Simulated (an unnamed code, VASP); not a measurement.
**MgF2 in VASP and in the unnamed code**

INCAR

```
SYSTEM = MgF2
  PREC = Accurate
  ENCUT = 600
  EDIFF = 1E-6
  ISMEAR = -1
  SIGMA = 0.08
  LREAL = .False.
  LASPH = .True.
  NELM = 120
  ALGO = Normal
  ISIF = 2
  LWAVE = .False.
  LCHARG = .False.
  GGA = PE
  NBANDS = 15
  GGA_COMPAT = .False.
```

KPOINTS

```
regular mesh
0
Gamma
  11 11 11
  0 0 0
```

The input POSCAR:

```
MgF2
1.0
    0.0000000000      2.3951456142      2.3951456142
    2.3951456142      0.0000000000      2.3951456142
    2.3951456142      2.3951456142      0.0000000000
Mg F
1 2
Direct
    0.0000000000      0.0000000000      0.0000000000
    0.2500000000      0.2500000000      0.2500000000
    0.7500000000      0.7500000000      0.7500000000
```

Input for the unnamed code:

```yaml
crystal:
  lattice:
    - [0.0, 2.3951456142, 2.3951456142]
    - [2.3951456142, 0.0, 2.3951456142]
    - [2.3951456142, 2.3951456142, 0.0]
  atoms:
    - { symbol: Mg, position: [0.0, 0.0, 0.0] }
    - { symbol: F, position: [0.25, 0.25, 0.25] }
    - { symbol: F, position: [0.75, 0.75, 0.75] }
kpoints:
  mp_grid: { grid: [11, 11, 11] }
scf:
  occupations: { method: fermi_dirac, width: 0.08 }
hamiltonian:
  xc: pbe
  pseudopotentials: { kind: paw }
output:
  forces: true
  stress: true
  eigenvalues: true
  populations: true
```

Change from the starting cell: volume scaled by 0.88, PAW files.

Alike in both runs: task single point; functional PBE; k mesh 11 × 11 × 11; occupations fermi-dirac, width 0.08 eV; no spin polarisation.

|  | VASP | unnamed code |
| --- | --- | --- |
| version | VASP 6.6.1 | unnamed code |
| potentials or method | VASP PAW PBE potentials, release 64 (Mg, F) | PAW with the unnamed code's default frozen-core files, scalar-relativistic |
| plane-wave cutoff (eV) | 600 | 420 |
| valence electrons in the cell | 16 | 24 |

VASP gave:

```
gap on the k mesh at the Fermi level (eV) : 7.06
pressure (GPa)                            : 16.2
```

**Question.** Estimate the unnamed code's values.

**Answer.** gap on the k mesh at the Fermi level (eV): 7.10; pressure (GPa): 17.5.

With one functional, cell and mesh, what is left measures potentials, basis and numerics. VASP's potentials hold 16 valence electrons a cell and the unnamed code's 24, so a difference there can come from the potentials and not from the codes.

Cost of the runs:

|  | VASP | unnamed code |
| --- | --- | --- |
| wall time | not given | 2.1 s |
| run on | 1 core | 1 thread |
| processor | Intel Xeon 8259CL | Intel Xeon Platinum 8488C (Sapphire Rapids) |
| launch command | `mpirun -np 1 vasp_std > vasp.out` | `dft run input.yaml --threads 1 --pin off --max-ram 3072MiB --backend cpu --events-out ev --progress --plain --runs-dir out` |

Each time is that of a single run on a host shared with other jobs, which can slow it. A run may also have computed things that aren't shown. The unnamed code was a development build.
